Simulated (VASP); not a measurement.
## Mg2Ge: relaxation of the atoms with PBE

System: Mg2Ge, a slab with vacuum.

```xyz
9
Lattice="4.5099 0.0000 0.0000 -2.2550 3.9057 0.0000 0.0000 0.0000 30.1264" Properties=species:S:1:pos:R:3 pbc="T T T"
Mg    2.2550    1.3019   10.0000
Mg    0.0000    0.0000   11.8412
Mg    0.0000    2.6038   13.6823
Mg    2.2550    1.3019   15.5235
Mg    0.0000    0.0000   17.3647
Mg    0.0000    2.6038   19.2059
Ge    2.2550    1.3019   12.7618
Ge    0.0000    2.6038   16.4441
Ge    0.0000    0.0000   20.1264
```

* Program: VASP 6.6.1
* Task: relaxation of the atoms
* Functional: PBE
* Potentials or basis: VASP PAW PBE potentials, release 64 (Mg, Ge_d)
* Cutoff: 520 eV
* k mesh: 9 × 9 × 1
* Occupations: gaussian, width 0.1 eV
* Spin: no spin polarisation
* Dipole correction: yes
* Atoms held fixed (from 0): [0, 1, 2, 6]
* Further INCAR settings: ALGO = Normal; EDIFF = 1e-07; NELMDL = -8; IBRION = 2; EDIFFG = -0.04; NSW = 60

| Quantity | Value |
| --- | --- |
| Energy gained by relaxing | 3.5 meV/atom |
| Ionic steps | 10 |
| Band gap on the k mesh | zero (bands 27 and 28 overlap by 1.07 eV) |

The path:
```tsv
step	energy change (eV)	largest force on free atoms (eV/Å)	pressure (GPa)
1	0.0000	0.2751	-0.02
2	-0.0068	0.2063	-0.03
3	-0.0147	0.0869	-0.04
4	-0.0148	0.1135	-0.04
5	-0.0168	0.1020	-0.05
6	-0.0218	0.0700	-0.09
7	-0.0282	0.0631	-0.16
8	-0.0274	0.1046	-0.28
9	-0.0298	0.0689	-0.22
10	-0.0312	0.0380	-0.23
```

Final structure:
```
CELL_PARAMETERS angstrom
4.50993 0.00000 0.00000
-2.25496 3.90571 0.00000
0.00000 0.00000 30.12644
ATOMIC_POSITIONS crystal
Mg 0.66667 0.33333 0.33193
Mg 0.00000 0.00000 0.39305
Mg 0.33333 0.66667 0.45416
Mg 0.66667 0.33333 0.51754
Mg 0.00000 0.00000 0.58048
Mg 0.33333 0.66667 0.64397
Ge 0.66667 0.33333 0.42361
Ge 0.33333 0.66667 0.54674
Ge 0.00000 0.00000 0.67247
```

Levels at points of the mesh, in eV from the Fermi level:
| k point | band 25 | band 26 | band 27 | band 28 | band 29 | band 30 |
| --- | --- | --- | --- | --- | --- | --- |
| (0.00, 0.00, 0.00) | -0.08 | 0.00 | 0.95 | 0.95 | 1.22 | 1.58 |

It took 13 min on 4 MPI ranks on Intel(R) Xeon(R) Platinum 8488C (Sapphire Rapids), with other jobs on the host, peak memory 0.76 GiB a rank.
